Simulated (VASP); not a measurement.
Set up this calculation in VASP 6.6.1, as the native input.

| Property | Result |
| --- | --- |
| Task | single point |
| Functional | PBE |
| Potentials or basis | VASP PAW PBE potentials, release 64 (Hg, S) |
| Cutoff | 500 eV |
| k mesh | 5 × 5 × 2 |
| Occupations | gaussian, width 0.01 eV |
| Spin | no spin polarisation |
| Dipole correction | no |
| Further INCAR settings | ALGO = Normal; EDIFF = 1e-06; NBANDS = 36 |

The structure of HgS lies in POSCAR:

```
HgS
1.0
    4.1450000000      0.0000000000      0.0000000000
   -2.0725000000      3.5896750000      0.0000000000
    0.0000000000      0.0000000000      9.4960000000
Hg S
3 3
Direct
    0.7198000000      0.0000000000      0.6666666667
    0.0000000000      0.7198000000      0.3333333333
    0.2802000000      0.2802000000      0.0000000000
    0.4889000000      0.0000000000      0.1666666667
    0.0000000000      0.4889000000      0.8333333333
    0.5111000000      0.5111000000      0.5000000000
```

These files were run (other wordings do the same):

INCAR

```
  PREC = Accurate
  ENCUT = 500
  EDIFF = 1E-6
  ISMEAR = 0
  SIGMA = 0.01
  LREAL = F
  LASPH = T
  NELM = 120
  ALGO = Normal
  ISIF = 2
  LWAVE = F
  LCHARG = F
  GGA = PE
  NBANDS = 36
  GGA_COMPAT = F
```

KPOINTS

```
regular mesh
0
Gamma
  5 5 2
```

Potentials or basis: VASP PAW PBE potentials, release 64 (Hg, S).

The run is started by

```sh
$ cat potpaw_PBE.64/Hg/POTCAR potpaw_PBE.64/S/POTCAR > POTCAR
$ mpirun -np 1 vasp_std > vasp.out
```

It gave:

```json
{"Pressure": "4.6 GPa", "Largest force": "0.417 eV/Å", "Band gap on the k mesh": "1.47 eV"}
```

Caveat: the cell stands under pressure; spin-orbit coupling is left out, which moves the levels of the heavy elements.

It took 35 s on 1 thread of Intel(R) Xeon(R) Platinum 8124M CPU @ 3.00GHz (Skylake/Cascade Lake), with other jobs on the host, peak memory 0.25 GiB.
